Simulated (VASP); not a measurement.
A run of VASP 6.6.1:

File POSCAR:

```
LiF
1.0
    0.0000000000      2.1446105498      2.1446105498
    2.1446105498      0.0000000000      2.1446105498
    2.1446105498      2.1446105498      0.0000000000
Li F
1 1
Direct
    0.0000000000      0.0000000000      0.0000000000
    0.2500000000      0.2500000000      0.2500000000
```

Contents of INCAR.step1:

```
SYSTEM = LiF
  PREC = Accurate
  ENCUT = 830
  ISMEAR = 0
  SIGMA = 0.01
  LREAL = .False.
  LASPH = .True.
  NELM = 120
  NBANDS = 12
  GGA = PE
  ALGO = Normal
  EDIFF = 1E-5
  LWAVE = .True.
  LCHARG = .False.
  GGA_COMPAT = .False.
```

The input INCAR.step2:

```
SYSTEM = LiF
  PREC = Accurate
  ENCUT = 830
  EDIFF = 1E-6
  ISMEAR = 0
  SIGMA = 0.01
  LREAL = .False.
  LASPH = .True.
  NELM = 120
  ALGO = Normal
  ISIF = 2
  LWAVE = .False.
  LCHARG = .False.
  METAGGA = R2SCAN
  LMIXTAU = .True.
  NBANDS = 12
  ISTART = 1
  GGA_COMPAT = .False.
```

Contents of KPOINTS:

```
regular mesh
0
Gamma
  6 6 6
  0 0 0
```

Potentials or basis: VASP PAW PBE potentials, release 64 (Li_sv, F).

Launch:

```bash
$ cat potpaw_PBE.64/Li_sv/POTCAR potpaw_PBE.64/F/POTCAR > POTCAR
$ cp INCAR.step1 INCAR
$ mpirun -np 1 vasp_std > vasp.out
$ cp INCAR.step2 INCAR
$ mpirun -np 1 vasp_std > vasp.out
```

Hardware: 1 thread of Intel(R) Xeon(R) Platinum 8375C CPU @ 2.90GHz (Ice Lake) (shared host).

Q: How long does it take, and how much memory?

A: It took 54 s on 1 thread of Intel(R) Xeon(R) Platinum 8375C CPU @ 2.90GHz (Ice Lake), with other jobs on the host, peak memory 0.15 GiB. Counts: k points 16.
